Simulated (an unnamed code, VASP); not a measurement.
# Al9N: VASP beside the unnamed code

File INCAR:

```
SYSTEM = Al9N
PREC = Accurate
ENCUT = 520
EDIFF = 1E-6
ISMEAR = 0
SIGMA = 0.1
LREAL = Auto
LASPH = .True.
NELM = 60
ALGO = Normal
ISIF = 2
LWAVE = .False.
LCHARG = .True.
LDIPOL = .True.
IDIPOL = 3
DIPOL = 0.5 0.5 0.300
GGA = PE
LELF = .True.
LVHAR = .True.
LVACPOTAV = .True.
NBANDS = 48
```

File KPOINTS:

```
regular mesh
0
Gamma
  5 3 1
  0 0 0
```

The input POSCAR:

```
Al9N
1.0
    5.7070863110      0.0000000000      0.0000000000
   -1.4267715777      9.7014842372      0.0000000000
    0.0000000000      0.0000000000     22.7903703877
Al N
18 2
Direct
    0.2662216041      0.0648864163      0.1755127245
    0.7662216041      0.0648864163      0.1755127245
    0.3354806058      0.3419224231      0.2192029851
    0.8354806058      0.3419224231      0.2192029851
    0.1493324061      0.5973296244      0.2279410371
    0.6493324061      0.5973296244      0.2279410371
    0.4631842064      0.8527368258      0.2366790893
    0.9631842064      0.8527368258      0.2366790893
    0.0319772075      0.1277109158      0.2808262501
    0.5319772075      0.1277109158      0.2808262501
    0.0997917578      0.4042231245      0.3301071117
    0.5997917578      0.4042231245      0.3301071117
    0.4144000538      0.6596656467      0.3369822073
    0.9144000538      0.6596656467      0.3369822073
    0.2263076930      0.9110819227      0.3449259125
    0.7263076930      0.9110819227      0.3449259125
    0.2962427187      0.1814071959      0.3857054641
    0.7962427187      0.1814071959      0.3857054641
    0.3651301208      0.9110819227      0.4629310629
    0.5874852651      0.9110819227      0.4629310629
```

Input for the unnamed code:

```yaml
crystal:
  lattice:
    - [5.707086311, 0.0, 0.0]
    - [-1.4267715777, 9.7014842372, 0.0]
    - [0.0, 0.0, 22.7903703877]
  atoms:
    - { symbol: Al, position: [0.2662216041, 0.0648864163, 0.1755127245] }
    - { symbol: Al, position: [0.7662216041, 0.0648864163, 0.1755127245] }
    - { symbol: Al, position: [0.3354806058, 0.3419224231, 0.2192029851] }
    - { symbol: Al, position: [0.8354806058, 0.3419224231, 0.2192029851] }
    - { symbol: Al, position: [0.1493324061, 0.5973296244, 0.2279410371] }
    - { symbol: Al, position: [0.6493324061, 0.5973296244, 0.2279410371] }
    - { symbol: Al, position: [0.4631842064, 0.8527368258, 0.2366790893] }
    - { symbol: Al, position: [0.9631842064, 0.8527368258, 0.2366790893] }
    - { symbol: Al, position: [0.0319772075, 0.1277109158, 0.2808262501] }
    - { symbol: Al, position: [0.5319772075, 0.1277109158, 0.2808262501] }
    - { symbol: Al, position: [0.0997917578, 0.4042231245, 0.3301071117] }
    - { symbol: Al, position: [0.5997917578, 0.4042231245, 0.3301071117] }
    - { symbol: Al, position: [0.4144000538, 0.6596656467, 0.3369822073] }
    - { symbol: Al, position: [0.9144000538, 0.6596656467, 0.3369822073] }
    - { symbol: Al, position: [0.226307693, 0.9110819227, 0.3449259125] }
    - { symbol: Al, position: [0.726307693, 0.9110819227, 0.3449259125] }
    - { symbol: Al, position: [0.2962427187, 0.1814071959, 0.3857054641] }
    - { symbol: Al, position: [0.7962427187, 0.1814071959, 0.3857054641] }
    - { symbol: "N", position: [0.3651301208, 0.9110819227, 0.4629310629] }
    - { symbol: "N", position: [0.5874852651, 0.9110819227, 0.4629310629] }
basis:
  ecutwfc: 420
kpoints:
  mp_grid: { grid: [5, 3, 1] }
hamiltonian:
  xc: pbe
  pseudopotentials: { kind: paw, paw: { folder: soft_1 } }
scf:
  occupations: { method: gaussian, width: 0.1 }
output:
  forces: true
  eigenvalues: true
efield:
  axis: 3
  dipole_correction: true
  ramp_width: 0.04
```

Alike in both runs: task single point; functional PBE; k mesh 5 × 3 × 1; occupations gaussian, width 0.1 eV; no spin polarisation.

|  | VASP | unnamed code |
| --- | --- | --- |
| version | VASP 6.6.1 | unnamed code |
| potentials or method | VASP PAW PBE potentials, release 64 (Al, N) | scalar-relativistic, plane waves, PAW |
| plane-wave cutoff (eV) | 520 | 420 |
| valence electrons in the cell | 64 | 64 |

The unnamed code gave:

- gap on the k mesh at the Fermi level (eV): none
- rms of the force components (eV/Å): 1.929
- work function, face that differs most (eV): 4.54

**Question.** Estimate VASP's values.

**Answer.** gap on the k mesh at the Fermi level (eV): none; rms of the force components (eV/Å): 1.895; work function, face that differs most (eV): 4.55.

Atom by atom the forces differ by 0.034 eV/Å (rms over components). A gap of «none» marks a metal or a gap that the smearing closes. The functional is the same, so the differences come from potentials, cutoffs and numerics.

How long it took:

|  | VASP | unnamed code |
| --- | --- | --- |
| wall time | not given | 21 s |
| run on | 1 core | 1 thread |
| processor | Intel Xeon 8259CL | AMD EPYC 9R45 (Zen 5) |
| launch command | `mpirun -np 1 vasp_std > vasp.out` | `dft run input.yaml --threads 1 --pin off --max-ram 3072MiB --backend cpu --events-out ev --progress --plain --runs-dir out` |

Each run was timed once on a host shared with other jobs, which can slow it. A run may also have computed things that aren't shown. The unnamed code was a development build.
